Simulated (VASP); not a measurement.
# BP (R3m) in VASP: further runs

The runs below take BP through single point, with LDA.

Everything below comes from runs of VASP 6.6.1. Logs are shortened: lines on timing, memory, paths and dates and some standing lists are left out, and cuts for length are marked.

## 1. The cell of the first run

It takes space group R3m (No. 160, trigonal). The conventional cell has a = 3.183 Å, b = 3.183 Å, c = 7.739 Å, α = 90.00°, β = 90.00°, γ = 120.00°. B (site symmetry 3m) has 4 P at 1.94 to 1.95 Å within 2.6 Å. P (site symmetry 3m) has 4 B at 1.94 to 1.95 Å within 2.6 Å.

## 2. Single point, LDA (equal xy, yz and zx engineering shears of -0.5 %)

INCAR reads:

```
PREC = Accurate
ENCUT = 500
EDIFF = 1E-6
ISMEAR = 0
SIGMA = 0.01
LREAL = False
LASPH = True
NELM = 120
ALGO = Normal
ISIF = 2
LWAVE = False
LCHARG = True
GGA = CA
LELF = True
LVHAR = True
NBANDS = 11
GGA_COMPAT = False
```

KPOINTS reads:

```
Automatic mesh
0
Gamma
  8 8 8
```

POSCAR reads:

```
BP
1.0
   -0.0112269157      2.2397696746      2.2397696746
    2.2397696746     -0.0112269157      2.2397696746
    2.2397696746      2.2397696746     -0.0112269157
B P
1 1
Direct
    0.0002325688      0.0002325688      0.0002325688
    0.7497674312      0.7497674312      0.7497674312
```

Potentials or basis: VASP PAW LDA potentials, release 64 (B, P).

Launch:

```sh
$ cat potpaw_LDA.64/B/POTCAR potpaw_LDA.64/P/POTCAR > POTCAR
$ mpirun -np 1 vasp_std > vasp.out
```

OUTCAR:

```text
PREC = Accurate
   ENCUT = 500
   EDIFF = 1E-6
   ISMEAR = 0
   LREAL = False
   LASPH = True
   NELM = 120
   ISIF = 2
   GGA = CA

 ion  position               nearest neighbor table
   1  0.000  0.000  0.000-   2 1.94   2 1.95   2 1.95   2 1.95
   2  0.750  0.750  0.750-   1 1.94   1 1.95   1 1.95   1 1.95

  LATTYP: Found a trigonal (rhomboedric) cell.
 ALAT       =     3.1675325467
 COS(alpha) =     0.4949812503

  Lattice vectors:

 A1 = (  -0.0112269157,   2.2397696746,   2.2397696746)
 A2 = (   2.2397696746,  -0.0112269157,   2.2397696746)
 A3 = (   2.2397696746,   2.2397696746,  -0.0112269157)

Analysis of symmetry for initial positions (statically):
=====================================================================
 Subroutine PRICEL returns:
 Original cell was already a primitive cell.

 Routine SETGRP: Setting up the symmetry group for a
 trigonal (rhombohedral) supercell.

 Subroutine GETGRP returns: Found  6 space group operations
 (whereof  6 operations were pure point group operations)
 out of a pool of 12 trial point group operations.

The static configuration has the point symmetry C_3v.

Analysis of symmetry for dynamics (positions and initial velocities):
=====================================================================
 Subroutine PRICEL returns:
 Original cell was already a primitive cell.

 Routine SETGRP: Setting up the symmetry group for a
 trigonal (rhombohedral) supercell.

 Subroutine GETGRP returns: Found  6 space group operations
 (whereof  6 operations were pure point group operations)
 out of a pool of 12 trial point group operations.

The dynamic configuration has the point symmetry C_3v.

 Subroutine INISYM returns: Found  6 space group operations
 (whereof  6 operations are pure point group operations),
 and found     1 'primitive' translations

----------------------------------------------------------------------------------------

                                     Primitive cell

  volume of cell :      22.6409

  direct lattice vectors                    reciprocal lattice vectors
    -0.011226916  2.239769675  2.239769675    -0.221565737  0.222681937  0.222681937
     2.239769675 -0.011226916  2.239769675     0.222681937 -0.221565737  0.222681937
     2.239769675  2.239769675 -0.011226916     0.222681937  0.222681937 -0.221565737

  length of vectors
     3.167532547  3.167532547  3.167532547     0.385053069  0.385053069  0.385053069

  position of ions in fractional coordinates (direct lattice)
     0.000232569  0.000232569  0.000232569
     0.749767431  0.749767431  0.749767431

  ion indices of the primitive-cell ions
   primitive index   ion index
                 1           1
                 2           2

----------------------------------------------------------------------------------------

 KPOINTS: Automatic mesh

Automatic generation of k-mesh.
 Grid dimensions read from file:
 generate k-points for:    8    8    8

 Generating k-lattice:

  Cartesian coordinates                     Fractional coordinates (reciprocal lattice)
    -0.027695717  0.027835242  0.027835242     0.125000000 -0.000000000 -0.000000000
     0.027835242 -0.027695717  0.027835242    -0.000000000  0.125000000 -0.000000000
     0.027835242  0.027835242 -0.027695717    -0.000000000 -0.000000000  0.125000000

  Length of vectors
     0.048131634  0.048131634  0.048131634

  Shift w.r.t. Gamma in fractional coordinates (k-lattice)
     0.000000000  0.000000000  0.000000000

 Subroutine IBZKPT returns following result:
 ===========================================

 Found     65 irreducible k-points:

 Following reciprocal coordinates:
            Coordinates               Weight
  0.000000  0.000000  0.000000      1.000000
  0.125000  0.000000 -0.000000      6.000000
  0.250000  0.000000 -0.000000      6.000000
  0.375000 -0.000000 -0.000000      6.000000
  0.500000  0.000000 -0.000000      3.000000
  0.125000  0.125000 -0.000000      6.000000
[... 16 lines left out ...]
  0.250000  0.125000  0.125000      6.000000
  0.375000  0.125000  0.125000      6.000000
 [... further k-points ...]
   k-points           NKPTS =     65   k-points in BZ     NKDIM =     65   number of bands    NBANDS=     11
   number of dos      NEDOS =    301   number of ions     NIONS =      2
   total plane-waves  NPLWV =  13824
   dimension x,y,z NGX =    24 NGY =   24 NGZ =   24
   dimension x,y,z NGXF=    48 NGYF=   48 NGZF=   48
   ions per type =               1   1
   NGX,Y,Z   is equivalent  to a cutoff of  12.60, 12.60, 12.60 a.u.
   NGXF,Y,Z  is equivalent  to a cutoff of  25.19, 25.19, 25.19 a.u.
 SYSTEM =  unknown system
   PREC   = accura    normal or accurate (medium, high low for compatibility)
   ISTART =      0    job   : 0-new  1-cont  2-samecut
   ICHARG =      2    charge: 1-file 2-atom 10-const
   ISPIN  =      1    spin polarized calculation?
   LNONCOLLINEAR =      F non collinear calculations
[... 37 lines left out ...]
  energy-cutoff  :      500.00
  volume of cell :       22.64
 maximum number of plane-waves:       588
   NGX = 11   NGY = 11   NGZ = 11

 number of electron       8.0000001 magnetization

 Free energy of the ion-electron system (eV)
  ---------------------------------------------------
  ext. energy  EPLUGINS =         0.00000000
  ---------------------------------------------------
  free energy    TOTEN  =       -14.39606474 eV

  energy without entropy =      -14.39606474  energy(sigma->0) =      -14.39606474

 E-fermi :   7.9170     XC(G=0): -11.2178

 val. band max:        7.8319736997   @ k =   0.0000   0.0000   0.0000
 cond. band min:       8.9684667777   @ k =   0.3750   0.3750  -0.0000
 fundamental gap:      1.1364930779
 Fermi energy:         7.9170200411

 k-point     1 :       0.0000    0.0000    0.0000
  band No.  band energies     occupation
      1      -7.8844      2.00000
      2       7.7627      2.00000
      3       7.7627      2.00000
      4       7.8320      2.00000
      5      11.1724      0.00000
      6      11.1724      0.00000
      7      11.2951      0.00000
      8      15.6411      0.00000
      9      19.2668      0.00000
     10      20.0603      0.00000
     11      20.0603      0.00000

 k-point     2 :       0.1250    0.0000   -0.0000
  band No.  band energies     occupation
      1      -7.5975      2.00000
      2       5.8877      2.00000
      3       7.3315      2.00000
      4       7.3874      2.00000
      5      11.7741      0.00000
      6      11.7746      0.00000
      7      11.8921      0.00000
      8      16.3424      0.00000
      9      19.0715      0.00000
     10      19.1155      0.00000
     11      20.1126      0.00000

 k-point     3 :       0.2500    0.0000   -0.0000
  band No.  band energies     occupation
      1      -6.7546      2.00000
      2       2.8476      2.00000
      3       6.6417      2.00000
      4       6.6849      2.00000
      5      11.9473      0.00000
      6      12.5507      0.00000
      7      12.6364      0.00000
      8      17.5577      0.00000
      9      18.7641      0.00000
     10      18.8776      0.00000
     11      20.8974      0.00000

 k-point     4 :       0.3750   -0.0000   -0.0000
  band No.  band energies     occupation
      1      -5.4570      2.00000
      2       0.0650      2.00000
      3       6.1668      2.00000
      4       6.1985      2.00000
      5      11.8452      0.00000
      6      12.5869      0.00000
      7      12.6589      0.00000
      8      17.9139      0.00000
      9      20.4375      0.00000
     10      20.5927      0.00000
     11      21.7398      0.00000
[... 239 lines left out ...]
 k-point    22 :       0.1250    0.1250    0.1250
  band No.  band energies     occupation
      1      -7.5928      2.00000
      2       5.9846      2.00000
      3       7.3136      2.00000
      4       7.3136      2.00000
      5      11.7694      0.00000
      6      11.7914      0.00000
      7      11.7914      0.00000
      8      16.3671      0.00000
      9      19.0574      0.00000
     10      19.0574      0.00000
     11      20.1400      0.00000

 k-point    23 :       0.2500    0.1250    0.1250
  band No.  band energies     occupation
      1      -7.1165      2.00000
      2       4.7313      2.00000
      3       5.4514      2.00000
      4       7.3262      2.00000
      5      11.9355      0.00000
      6      12.2830      0.00000
      7      12.9769      0.00000
      8      16.3681      0.00000
      9      17.6006      0.00000
     10      20.2358      0.00000
     11      21.3441      0.00000

 k-point    24 :       0.3750    0.1250    0.1250
  band No.  band energies     occupation
      1      -6.1058      2.00000
      2       2.0041      2.00000
      3       4.6932      2.00000
      4       6.6214      2.00000
      5      12.3282      0.00000
      6      12.7556      0.00000
      7      13.5611      0.00000
      8      16.7214      0.00000
      9      17.6637      0.00000
     10      21.1777      0.00000
     11      22.8935      0.00000

 [... further k-points ...]

------------------------ aborting loop because EDIFF is reached ----------------------------------------

  FORCE on cell =-STRESS in cart. coord.  units (eV):
  Direction    XX          YY          ZZ          XY          YZ          ZX
  --------------------------------------------------------------------------------------
  -------------------------------------------------------------------------------------
  Total       -0.0161633     -0.0161633     -0.0161633      0.1373316      0.1373316      0.1373316
  in kB       -1.1437919     -1.1437919     -1.1437919      9.7182451      9.7182451      9.7182451
  external PRESSURE =      -1.1437919 kB  Pullay stress =       0.0000000 kB

 VOLUME and BASIS-vectors are now :
 -----------------------------------------------------------------------------
  energy-cutoff  :      500.00
  volume of cell :       22.64
      direct lattice vectors                 reciprocal lattice vectors
    -0.011226916  2.239769675  2.239769675    -0.221565737  0.222681937  0.222681937
     2.239769675 -0.011226916  2.239769675     0.222681937 -0.221565737  0.222681937
     2.239769675  2.239769675 -0.011226916     0.222681937  0.222681937 -0.221565737

 POSITION                                       TOTAL-FORCE (eV/Angst)
 -----------------------------------------------------------------------------------
      0.00104      0.00104      0.00104        -0.000218     -0.000218     -0.000218
      3.35020      3.35020      3.35020         0.000218      0.000218      0.000218
 -----------------------------------------------------------------------------------
    total drift:                               -0.000021     -0.000021     -0.000021

  FREE ENERGIE OF THE ION-ELECTRON SYSTEM (eV)
  ---------------------------------------------------
  free  energy   TOTEN  =       -14.3960647379 eV

  energy  without entropy=      -14.3960647379  energy(sigma->0) =      -14.39606474
```

Run time: 12 s. Hardware: 1 thread of Intel Xeon 8259CL, shared host; peak memory 0.13 GiB.

What came out:

```
Free energy            : -14.3961 eV
Pressure               : -0.1 GPa
Band gap on the k mesh : 1.14 eV (least direct gap 3.34 eV)
```

Levels at points of the mesh, in eV from the valence-band top:
| k point | band 1 | band 2 | band 3 | band 4 | band 5 | band 6 | band 7 | band 8 | band 9 |
| --- | --- | --- | --- | --- | --- | --- | --- | --- | --- |
| (0.00, 0.00, 0.00) | -15.72 | -0.07 | -0.07 | 0.00 | 3.34 | 3.34 | 3.46 | 7.81 | 11.43 |
| (0.50, 0.00, 0.00) | -12.28 | -9.28 | -1.83 | -1.80 | 3.96 | 4.64 | 4.71 | 10.01 | 14.63 |
| (0.50, 0.50, 0.00) | -10.72 | -8.69 | -4.31 | -4.22 | 1.19 | 1.49 | 12.22 | 12.27 | 15.31 |
| (0.50, 0.50, 0.50) | -12.20 | -9.27 | -1.89 | -1.89 | 3.82 | 4.61 | 4.61 | 9.93 | 14.78 |

Caveat: the cell differs from its parent crystal (equal xy, yz and zx engineering shears of -0.5 %). A k mesh can miss the band edges.

## 3. Single point, LDA (equal xy, yz and zx engineering shears of +0.5 %)

INCAR reads:

```
SYSTEM = BP
PREC = Accurate
ENCUT = 500
EDIFF = 1E-6
ISMEAR = 0
SIGMA = 0.01
LREAL = .FALSE.
LASPH = .TRUE.
NELM = 120
ALGO = Normal
ISIF = 2
LWAVE = .FALSE.
LCHARG = .FALSE.
GGA = CA
NBANDS = 11
GGA_COMPAT = .FALSE.
```

KPOINTS reads:

```
regular mesh
0
G
  8 8 8
  0 0 0
```

POSCAR reads:

```
BP
1.0
    0.0112269157      2.2509965902      2.2509965902
    2.2509965902      0.0112269157      2.2509965902
    2.2509965902      2.2509965902      0.0112269157
B P
1 1
Direct
   -0.0002234344     -0.0002234344     -0.0002234344
    0.7502234344      0.7502234344      0.7502234344
```

Potentials or basis: VASP PAW LDA potentials, release 64 (B, P).

Launch:

```sh
$ cat potpaw_LDA.64/B/POTCAR potpaw_LDA.64/P/POTCAR > POTCAR
$ mpirun -np 1 vasp_std > vasp.out
```

Run time: 10 s. Hardware: 1 thread of Intel Xeon 8259CL, shared host; peak memory 0.13 GiB.

It converged, with:

* Free energy: -14.3961 eV
* Pressure: -0.1 GPa
* Band gap on the k mesh: 1.16 eV (least direct gap 3.32 eV)

Stress tensor (GPa, compression positive):
```
-0.11 -0.97 -0.97
-0.97 -0.11 -0.97
-0.97 -0.97 -0.11
```

Levels at points of the mesh, in eV from the valence-band top:
```
           k point  band 1  band 2  band 3  band 4  band 5  band 6  band 7  band 8
(0.00, 0.00, 0.00)  -15.69   -0.07    0.00    0.00    3.32    3.45    3.45    7.83
(0.50, 0.00, 0.00)  -12.22   -9.26   -1.84   -1.81    3.91    4.63    4.70    9.99
(0.50, 0.50, 0.00)  -10.70   -8.67   -4.28   -4.20    1.21    1.51   12.25   12.29
(0.50, 0.50, 0.50)  -12.30   -9.27   -1.75   -1.75    4.05    4.72    4.72   10.07
```

Caveat: the cell differs from its parent crystal (equal xy, yz and zx engineering shears of +0.5 %). A k mesh can miss the band edges.

## 4. Single point, LDA (atom 1 moved by [0.01, 0.01, 0.01] A)

INCAR reads:

```
PREC     = Accurate       # precision mode
ENCUT    = 500            # plane-wave cutoff, eV
EDIFF    = 1E-6           # SCF threshold, eV
ISMEAR   = 0              # smearing method
SIGMA    = 0.01           # smearing width, eV
LREAL    = F              # projectors in reciprocal space
LASPH    = T              # aspherical terms in the spheres
NELM     = 120            # most SCF steps
ALGO     = Normal         # electronic algorithm
ISIF     = 2              # what is computed and relaxed
LWAVE    = F              # write WAVECAR
LCHARG   = F              # write CHGCAR
GGA      = CA             # functional
NBANDS   = 11             # bands
GGA_COMPAT= F
```

KPOINTS reads:

```
regular mesh
0
Gamma
  8 8 8
```

POSCAR reads:

```
BP
1.0
    0.0000000000      2.2453831324      2.2453831324
    2.2453831324      0.0000000000      2.2453831324
    2.2453831324      2.2453831324      0.0000000000
B P
1 1
Direct
    0.0022267915      0.0022267915      0.0022267915
    0.7500000000      0.7500000000      0.7500000000
```

Launch:

```sh
$ cat potpaw_LDA.64/B/POTCAR potpaw_LDA.64/P/POTCAR > POTCAR
$ mpirun -np 1 vasp_std > vasp.out
```

Wall time 14 s (1 thread of Intel Xeon 8259CL, shared host); peak memory 0.13 GiB.

Results (log left out):

```yaml
Free_energy: -14.3942 eV
Pressure: -0.1 GPa
Largest_force: 0.332 eV/Å
Band_gap_on_the_k_mesh: 1.03 eV (least direct gap 3.17 eV)
```

Forces on the atoms (eV/Å):
```
B   -0.192 -0.192 -0.192
P    0.192  0.192  0.192
```

Stress tensor (GPa, compression positive):
```
-0.10 -0.55 -0.55
-0.55 -0.10 -0.55
-0.55 -0.55 -0.10
```

Levels at points of the mesh, in eV from the valence-band top:
| k point | band 2 | band 3 | band 4 | band 5 | band 6 | band 7 |
| --- | --- | --- | --- | --- | --- | --- |
| (0.00, 0.00, 0.00) | -0.24 | -0.24 | 0.00 | 3.17 | 3.32 | 3.32 |
| (0.50, 0.00, 0.00) | -9.41 | -2.02 | -1.85 | 3.81 | 4.45 | 4.67 |
| (0.50, 0.50, 0.50) | -9.33 | -1.97 | -1.97 | 3.81 | 4.50 | 4.50 |
| (0.50, 0.50, 0.00) | -8.80 | -4.40 | -4.35 | 1.08 | 1.37 | 12.13 |

Caveat: the cell differs from its parent crystal (atom 1 moved by [0.01, 0.01, 0.01] A). A k mesh can miss the band edges.

## 5. Single point, LDA (atom 1 moved by [-0.01, -0.01, -0.01] A)

INCAR reads:

```
  PREC = Accurate
  ENCUT = 500
  EDIFF = 1E-6
  ISMEAR = 0
  SIGMA = 0.01
  LREAL = F
  LASPH = T
  NELM = 120
  ALGO = Normal
  ISIF = 2
  LWAVE = F
  LCHARG = T
  GGA = CA
  LELF = T
  LVHAR = T
  NBANDS = 11
  GGA_COMPAT = F
```

KPOINTS reads:

```
Automatic mesh
0
Gamma
  8 8 8
```

Edit POSCAR of step 4 so:

```diff
@@ -8,3 +8,3 @@
 Direct
-    0.0022267915      0.0022267915      0.0022267915
+   -0.0022267915     -0.0022267915     -0.0022267915
     0.7500000000      0.7500000000      0.7500000000
```

Launch:

```sh
$ cat potpaw_LDA.64/B/POTCAR potpaw_LDA.64/P/POTCAR > POTCAR
$ mpirun -np 1 vasp_std > vasp.out
```

Wall time 12 s (1 thread of Intel Xeon 8259CL, shared host); peak memory 0.13 GiB.

Results (log left out):

| Quantity | Value |
| --- | --- |
| Free energy | -14.3941 eV |
| Pressure | -0.1 GPa |
| Largest force | 0.353 eV/Å |
| Band gap on the k mesh | 1.10 eV (least direct gap 3.30 eV) |

Forces on the atoms (eV/Å):
```
B    0.204  0.204  0.204
P   -0.204 -0.204 -0.204
```

Stress tensor (GPa, compression positive):
```
-0.09  0.59  0.59
 0.59 -0.09  0.59
 0.59  0.59 -0.09
```

Levels at points of the mesh, in eV from the valence-band top:
```tsv
k point	band 2	band 3	band 4	band 5	band 6	band 7
(0.00, 0.00, 0.00)	-0.24	0.00	0.00	3.30	3.30	3.45
(0.50, 0.00, 0.00)	-9.29	-1.95	-1.79	3.89	4.50	4.72
(0.50, 0.50, 0.50)	-9.37	-1.84	-1.84	3.90	4.66	4.66
(0.50, 0.50, 0.00)	-8.73	-4.32	-4.27	1.16	1.45	12.21
```

Caveat: the cell differs from its parent crystal (atom 1 moved by [-0.01, -0.01, -0.01] A). A k mesh can miss the band edges.

## 6. Single point, LDA (equal xy, yz and zx engineering shears of -0.5 %)

INCAR reads:

```
SYSTEM = BP
ALGO = Normal ; EDIFF = 1E-6
ENCUT = 500 ; GGA = CA
GGA_COMPAT = .FALSE. ; ISIF = 2
ISMEAR = 0 ; LASPH = .TRUE.
LCHARG = .TRUE. ; LELF = .TRUE.
LREAL = .FALSE. ; LVHAR = .TRUE.
LWAVE = .FALSE. ; NBANDS = 11
NELM = 120 ; PREC = Accurate
SIGMA = 0.01
```

KPOINTS reads:

```
k-points
0
G
  8 8 8
  0 0 0
```

POSCAR reads:

```
BP
1.0
   -0.0112269157      2.2397696746      2.2397696746
    2.2397696746     -0.0112269157      2.2397696746
    2.2397696746      2.2397696746     -0.0112269157
B P
1 1
Direct
    0.0002328791      0.0002328791      0.0002328791
    0.7497671209      0.7497671209      0.7497671209
```

Potentials or basis: VASP PAW LDA potentials, release 64 (B, P).

Launch:

```sh
$ cat potpaw_LDA.64/B/POTCAR potpaw_LDA.64/P/POTCAR > POTCAR
$ mpirun -np 1 vasp_std > vasp.out
```

Wall time 12 s (1 thread of Intel Xeon 8259CL, shared host); peak memory 0.13 GiB.

Results (log left out):

```yaml
Free_energy: -14.3961 eV
Pressure: -0.1 GPa
Band_gap_on_the_k_mesh: 1.14 eV (least direct gap 3.34 eV)
```

Stress tensor (GPa, compression positive):
```
-0.11  0.97  0.97
 0.97 -0.11  0.97
 0.97  0.97 -0.11
```

Levels at points of the mesh, in eV from the valence-band top:
```
           k point  band 1  band 2  band 3  band 4  band 5  band 6  band 7  band 8  band 9
(0.00, 0.00, 0.00)  -15.72   -0.07   -0.07    0.00    3.34    3.34    3.46    7.81   11.43
(0.50, 0.00, 0.00)  -12.28   -9.28   -1.83   -1.80    3.96    4.64    4.71   10.01   14.63
(0.50, 0.50, 0.00)  -10.72   -8.69   -4.31   -4.22    1.19    1.49   12.22   12.27   15.31
(0.50, 0.50, 0.50)  -12.20   -9.27   -1.89   -1.89    3.82    4.61    4.61    9.93   14.78
```

Caveat: the cell differs from its parent crystal (equal xy, yz and zx engineering shears of -0.5 %). A k mesh can miss the band edges.

## 7. Overview

```tsv
cell	gap on the mesh (eV)	pressure (GPa)	largest force (eV/Å)
a = 3.168 Å, angles 60.3°, 2 atoms, atomic positions A	1.14	-0.1	-
a = 3.183 Å, angles 59.7°, 2 atoms, atomic positions B	1.16	-0.1	-
a = 3.175 Å, angles 60.0°, 2 atoms, atomic positions C	1.03	-0.1	0.33
a = 3.175 Å, angles 60.0°, 2 atoms, atomic positions D	1.10	-0.1	0.35
```

Alike in all rows: task single point; level LDA; potentials or basis VASP PAW LDA potentials, release 64 (B, P); no spin polarisation; k mesh 8 × 8 × 8; cutoff (eV) 500; smearing gaussian 0.01 eV.

Total energies depend on the potentials used, so only differences within one code and one set of settings carry meaning.
